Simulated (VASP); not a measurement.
# CoSn2 (I4/mcm) in VASP: single point with PBEsol

Aim: the single point of CoSn2 with PBEsol.

All numbers are computed with VASP 6.6.1; they aren't measurements. Logs are shortened: lines on timing, memory, paths and dates and some standing lists are left out, and cuts for length are marked.

### Step 1. The cell of the first run

The structure is tetragonal, space group I4/mcm (No. 140). The conventional cell has a = 6.222 Å, b = 6.222 Å, c = 5.613 Å, α = 90.00°, β = 90.00°, γ = 90.00°. Co (site symmetry 422) has 8 Sn at 2.71 Å and 2 Co at 2.81 Å within 3.6 Å. Sn (site symmetry m2m) has 4 Co at 2.71 Å and 11 Sn at 2.95 to 3.50 Å within 3.6 Å.

### Step 2. Single point, PBEsol (uniaxial strain along c: +4.0 %, then relaxed in part)

INCAR reads:

```
PREC = Accurate
ENCUT = 520
EDIFF = 1E-7
ISMEAR = 0
SIGMA = 0.1
LREAL = False
LASPH = True
NELM = 60
ALGO = Fast
ISIF = 2
LWAVE = False
LCHARG = False
GGA = PS
NBANDS = 86
```

KPOINTS reads:

```
Automatic mesh
0
Gamma
  6 6 8
```

POSCAR reads:

```
CoSn2
1.0
    6.2216963399      0.0000000000      0.0000000000
    0.0000000000      6.2216963399      0.0000000000
    0.0000000000      0.0000000000      5.6134172649
Co Sn
4 8
Direct
    0.0000000000      0.0000000000      0.2500000000
    0.0000000000      0.0000000000      0.7500000000
    0.5000000000      0.5000000000      0.7500000000
    0.5000000000      0.5000000000      0.2500000000
    0.1677835133      0.6677835133      0.0000000000
    0.3322164867      0.1677835133      0.0000000000
    0.3322164867      0.8322164867      0.5000000000
    0.1677835133      0.3322164867      0.5000000000
    0.6677835133      0.1677835133      0.5000000000
    0.8322164867      0.6677835133      0.5000000000
    0.8322164867      0.3322164867      0.0000000000
    0.6677835133      0.8322164867      0.0000000000
```

Potentials or basis: VASP PAW PBE potentials, release 64 (Co, Sn_d).

Launch:

```bash
$ cat potpaw_PBE.64/Co/POTCAR potpaw_PBE.64/Sn_d/POTCAR > POTCAR
$ mpirun -np 1 vasp_std > vasp.out
```

OUTCAR:

```text
PREC = Accurate
   ENCUT = 520
   EDIFF = 1E-7
   ISMEAR = 0
   LREAL = False
   LASPH = True
   NELM = 60
   ISIF = 2
   GGA = PS

 ion  position               nearest neighbor table
   1  0.000  0.000  0.250-   5 2.71   6 2.71   7 2.71   8 2.71   9 2.71  10 2.71  11 2.71  12 2.71
                             2 2.81   2 2.81
   2  0.000  0.000  0.750-   5 2.71   6 2.71   7 2.71   8 2.71   9 2.71  10 2.71  11 2.71  12 2.71
                             1 2.81   1 2.81
   3  0.500  0.500  0.750-   5 2.71   6 2.71   7 2.71   8 2.71   9 2.71  10 2.71  11 2.71  12 2.71
                             4 2.81   4 2.81
   4  0.500  0.500  0.250-   5 2.71   6 2.71   7 2.71   8 2.71   9 2.71  10 2.71  11 2.71  12 2.71
                             3 2.81   3 2.81
   5  0.168  0.668  0.000-   1 2.71   2 2.71   3 2.71   4 2.71  11 2.95   7 3.16   7 3.16  12 3.27
                             6 3.27   6 3.27  12 3.27   8 3.50  10 3.50  10 3.50   8 3.50
   6  0.332  0.168  0.000-   1 2.71   2 2.71   3 2.71   4 2.71  12 2.95   8 3.16   8 3.16   5 3.27
                            11 3.27   5 3.27  11 3.27   7 3.50   9 3.50   9 3.50   7 3.50
   7  0.332  0.832  0.500-   1 2.71   2 2.71   3 2.71   4 2.71   9 2.95   5 3.16   5 3.16  10 3.27
                             8 3.27   8 3.27  10 3.27   6 3.50  12 3.50  12 3.50   6 3.50
   8  0.168  0.332  0.500-   1 2.71   2 2.71   3 2.71   4 2.71  10 2.95   6 3.16   6 3.16   7 3.27
                             9 3.27   7 3.27   9 3.27   5 3.50  11 3.50  11 3.50   5 3.50
   9  0.668  0.168  0.500-   1 2.71   2 2.71   3 2.71   4 2.71   7 2.95  11 3.16  11 3.16   8 3.27
                            10 3.27  10 3.27   8 3.27   6 3.50  12 3.50  12 3.50   6 3.50
  10  0.832  0.668  0.500-   1 2.71   2 2.71   3 2.71   4 2.71   8 2.95  12 3.16  12 3.16   7 3.27
                             9 3.27   9 3.27   7 3.27  11 3.50  11 3.50   5 3.50   5 3.50
  11  0.832  0.332  0.000-   1 2.71   2 2.71   3 2.71   4 2.71   5 2.95   9 3.16   9 3.16  12 3.27
                             6 3.27  12 3.27   6 3.27  10 3.50  10 3.50   8 3.50   8 3.50
  12  0.668  0.832  0.000-   1 2.71   2 2.71   3 2.71   4 2.71   6 2.95  10 3.16  10 3.16  11 3.27
                             5 3.27  11 3.27   5 3.27   9 3.50   7 3.50   9 3.50   7 3.50

  LATTYP: Found a simple tetragonal cell.
 ALAT       =     6.2216963399
 C/A-ratio  =     0.9022326000

  Lattice vectors:

 A1 = (   6.2216963399,   0.0000000000,   0.0000000000)
 A2 = (   0.0000000000,   6.2216963399,   0.0000000000)
 A3 = (   0.0000000000,   0.0000000000,   5.6134172649)

Analysis of symmetry for initial positions (statically):
=====================================================================
 Subroutine PRICEL returns following result:

  LATTYP: Found a body centered tetragonal cell.
 ALAT       =     6.2216963399
 C/A-ratio  =     0.9022326000

  Lattice vectors:

 A1 = (  -3.1108481700,  -3.1108481700,  -2.8067086324)
 A2 = (   3.1108481700,   3.1108481700,  -2.8067086324)
 A3 = (   3.1108481700,  -3.1108481699,   2.8067086324)

   2 primitive cells build up your supercell.

 Routine SETGRP: Setting up the symmetry group for a
 simple tetragonal supercell.

 Subroutine GETGRP returns: Found 16 space group operations
 (whereof  8 operations were pure point group operations)
 out of a pool of 16 trial point group operations.

The static configuration has the point symmetry C_4h.
 The point group associated with its full space group is D_4h.

Analysis of symmetry for dynamics (positions and initial velocities):
=====================================================================
 Subroutine PRICEL returns following result:

  LATTYP: Found a body centered tetragonal cell.
 ALAT       =     6.2216963399
 C/A-ratio  =     0.9022326000

  Lattice vectors:

 A1 = (  -3.1108481700,  -3.1108481700,  -2.8067086324)
 A2 = (   3.1108481700,   3.1108481700,  -2.8067086324)
 A3 = (   3.1108481700,  -3.1108481699,   2.8067086324)

   2 primitive cells build up your supercell.

 Routine SETGRP: Setting up the symmetry group for a
 simple tetragonal supercell.

 Subroutine GETGRP returns: Found 16 space group operations
 (whereof  8 operations were pure point group operations)
 out of a pool of 16 trial point group operations.

The dynamic configuration has the point symmetry C_4h.
 The point group associated with its full space group is D_4h.

 Subroutine INISYM returns: Found 16 space group operations
 (whereof  8 operations are pure point group operations),
[... 45 lines left out ...]
     0.000000000  0.026787978  0.000000000     0.000000000  0.166666667  0.000000000
     0.000000000  0.000000000  0.022268076     0.000000000  0.000000000  0.125000000

  Length of vectors
     0.026787978  0.026787978  0.022268076

  Shift w.r.t. Gamma in fractional coordinates (k-lattice)
     0.000000000  0.000000000  0.000000000

 Subroutine IBZKPT returns following result:
 ===========================================

 Found     50 irreducible k-points:

 Following reciprocal coordinates:
            Coordinates               Weight
  0.000000  0.000000  0.000000      1.000000
  0.166667  0.000000  0.000000      4.000000
  0.333333  0.000000  0.000000      4.000000
  0.500000  0.000000  0.000000      2.000000
  0.166667  0.166667  0.000000      4.000000
  0.333333  0.166667  0.000000      8.000000
[... 16 lines left out ...]
  0.333333  0.000000  0.250000      8.000000
  0.500000  0.000000  0.250000      4.000000
 [... further k-points ...]
   k-points           NKPTS =     50   k-points in BZ     NKDIM =     50   number of bands    NBANDS=     86
   number of dos      NEDOS =    301   number of ions     NIONS =     12
   total plane-waves  NPLWV =  96768
   dimension x,y,z NGX =    48 NGY =   48 NGZ =   42
   dimension x,y,z NGXF=    96 NGYF=   96 NGZF=   84
   ions per type =               4   8
   NGX,Y,Z   is equivalent  to a cutoff of  12.83, 12.83, 12.44 a.u.
   NGXF,Y,Z  is equivalent  to a cutoff of  25.65, 25.65, 24.88 a.u.
 SYSTEM =  unknown system
   PREC   = accura    normal or accurate (medium, high low for compatibility)
   ISTART =      0    job   : 0-new  1-cont  2-samecut
   ICHARG =      2    charge: 1-file 2-atom 10-const
   ISPIN  =      1    spin polarized calculation?
   LNONCOLLINEAR =      F non collinear calculations
   LSORBIT =      F    spin-orbit coupling
   LASPH  =      T    aspherical Exc in radial PAW
   ENCUT  =  520.0 eV  38.22 Ry    6.18 a.u.  11.57 11.57 10.44*2*pi/ulx,y,z
   NELM   =     60;   NELMIN=  2; NELMDL= -5     # of ELM steps
   EDIFF  = 0.1E-06   stopping-criterion for ELM
   LREAL  =      F    real-space projection
   EDIFFG = 0.1E-05   stopping-criterion for IOM
   NSW    =      0    number of steps for IOM
   IBRION =     -1    ionic relax: 0-MD 1-quasi-New 2-CG
   NFREE  =      0    steps in history (QN), initial steepest desc. (CG)
   ISIF   =      2    stress and relaxation
   ISYM   =      2    0-nonsym 1-usesym 2-fastsym
   POTIM  = 0.5000    time-step for ionic-motion
   TEBEG  =    0.0;   TEEND  =   0.0 temperature during run
   PSTRESS=    0.0 pullay stress
   NELECT =     148.0000    total number of electrons
   NUPDOWN=      -1.0000    fix difference up-down
   EMIN   =  10.00;   EMAX   =-10.00  energy-range for DOS
   EFERMI =   0.00;   METHOD = LEGACY
   ISMEAR =     0;   SIGMA  =   0.10  broadening in eV -4-tet -1-fermi 0-gaus
   EFERMI_NEDOS =   21; number of points for ismear=-14 and -15
   IALGO  =     68    algorithm
   IMIX   =      4    mixing-type and parameters
     AMIX     =   0.40;   BMIX     =  1.00
     AMIX_MAG =   1.60;   BMIX_MAG =  1.00
  volume/ion in A,a.u.               =      18.11       122.20
  Fermi-wavevector in a.u.,A,eV,Ry     =   1.440391  2.721944 28.228367  2.074726
  Thomas-Fermi vector in A             =   2.559140
   LORBIT       =      0    0 simple, 1 ext, 2 COOP (PROOUT), +10 PAW based schemes
   GGA     = PS    functional components
   LHFCALC =     F    Hartree Fock is set to
   AEXX    =    0.0000 exact exchange contribution
   IVDW    =     0    specifies the selected vdW correction
   LEPSILON=     F    determine dielectric tensor
   LRPA    =     F    only Hartree local field effects (RPA)
 non-spin polarized calculation
 RMM-DIIS sequential band-by-band and
 Gauss-broadening in eV      SIGMA  =   0.10
  energy-cutoff  :      520.00
  volume of cell :      217.29
 maximum number of plane-waves:      5889
 NGX is ok and might be reduce to    48
   NGX = 23   NGY = 23   NGZ = 21

 number of electron     147.9999994 magnetization

 Free energy of the ion-electron system (eV)
  ---------------------------------------------------
  ext. energy  EPLUGINS =         0.00000000
  ---------------------------------------------------
  free energy    TOTEN  =       -66.44015265 eV

  energy without entropy =      -66.40092944  energy(sigma->0) =      -66.42054104

 E-fermi :  10.5247     XC(G=0): -11.9907

 val. band max:       10.5219400676   @ k =   0.3333   0.3333   0.3750
 cond. band min:      10.5373018290   @ k =   0.0000   0.0000   0.0000
 fundamental gap:      0.0153617614
 Fermi energy:        10.5246578281

 k-point     1 :       0.0000    0.0000    0.0000
  band No.  band energies     occupation
      1     -10.9472      2.00000
      2     -10.9323      2.00000
      3     -10.9246      2.00000
      4     -10.8997      2.00000
      5     -10.8740      2.00000
      6     -10.8717      2.00000
[... 2125 lines left out ...]
     85      14.1757      0.00000
     86      14.1798      0.00000

 [... further k-points ...]

------------------------ aborting loop because EDIFF is reached ----------------------------------------

  FORCE on cell =-STRESS in cart. coord.  units (eV):
  Direction    XX          YY          ZZ          XY          YZ          ZX
  --------------------------------------------------------------------------------------
  -------------------------------------------------------------------------------------
  Total       -0.1053413     -0.1053413     -8.0437659      0.0000000      0.0000000      0.0000000
  in kB       -0.7767200     -0.7767200    -59.3096087      0.0000000      0.0000000      0.0000000
  external PRESSURE =     -20.2876829 kB  Pullay stress =       0.0000000 kB

 VOLUME and BASIS-vectors are now :
 -----------------------------------------------------------------------------
  energy-cutoff  :      520.00
  volume of cell :      217.29
      direct lattice vectors                 reciprocal lattice vectors
     6.221696340  0.000000000  0.000000000     0.160727870  0.000000000  0.000000000
     0.000000000  6.221696340  0.000000000     0.000000000  0.160727870  0.000000000
     0.000000000  0.000000000  5.613417265     0.000000000  0.000000000  0.178144605

 POSITION                                       TOTAL-FORCE (eV/Angst)
 -----------------------------------------------------------------------------------
      0.00000      0.00000      1.40335        -0.000000     -0.000000      0.000000
      0.00000      0.00000      4.21006        -0.000000     -0.000000      0.000000
      3.11085      3.11085      4.21006        -0.000000     -0.000000      0.000000
      3.11085      3.11085      1.40335        -0.000000     -0.000000      0.000000
      1.04390      4.15475      0.00000         0.000522      0.000522      0.000000
      2.06695      1.04390      0.00000        -0.000522      0.000522     -0.000000
      2.06695      5.17780      2.80671        -0.000522     -0.000522     -0.000000
      1.04390      2.06695      2.80671         0.000522     -0.000522     -0.000000
      4.15475      1.04390      2.80671         0.000522      0.000522      0.000000
      5.17780      4.15475      2.80671        -0.000522      0.000522     -0.000000
      5.17780      2.06695      0.00000        -0.000522     -0.000522     -0.000000
      4.15475      5.17780      0.00000         0.000522     -0.000522     -0.000000
 -----------------------------------------------------------------------------------
    total drift:                                0.000000      0.000000      0.000000

  FREE ENERGIE OF THE ION-ELECTRON SYSTEM (eV)
  ---------------------------------------------------
  free  energy   TOTEN  =       -66.4401526517 eV

  energy  without entropy=      -66.4009294359  energy(sigma->0) =      -66.42054104
```

Wall time 43 min (1 thread of Oxide Virtual Turin-like, shared host); peak memory 0.71 GiB.

What came out:

| Property | Result |
| --- | --- |
| Free energy | -66.4402 eV |
| Pressure | -2.0 GPa |
| Band gap on the k mesh | zero (bands 74 and 75 overlap by 1.43 eV) |

Stress tensor (GPa, compression positive):
```
-0.08  0.00  0.00
 0.00 -0.08  0.00
 0.00  0.00 -5.93
```

Levels at points of the mesh, in eV from the Fermi level:
```csv
k point,band 71,band 72,band 73,band 74,band 75,band 76,band 77,band 78
"(0.00, 0.00, 0.00)",-0.76,-0.67,-0.67,0.01,0.18,0.46,0.46,0.54
"(0.50, 0.00, 0.00)",-0.63,-0.63,-0.22,-0.22,-0.03,-0.03,0.36,0.36
"(0.50, 0.50, 0.00)",-0.83,-0.83,-0.67,-0.67,0.58,0.58,1.05,1.05
"(0.00, 0.00, 0.50)",-0.63,-0.63,-0.26,-0.26,-0.26,-0.26,0.47,0.47
"(0.50, 0.00, 0.50)",-0.68,-0.68,0.27,0.27,0.27,0.27,1.66,1.66
"(0.50, 0.50, 0.50)",-0.62,-0.62,1.17,1.17,1.17,1.17,1.19,1.19
```

Caveat: the cell differs from its parent crystal (uniaxial strain along c: +4.0 %, then relaxed in part); the stress differs along the axes, from -6 to -0 GPa; the PAW data sets were made with another functional, which shifts forces and pressure a little; spin-orbit coupling is left out, which moves the levels of the heavy elements; the run has no spin polarisation.
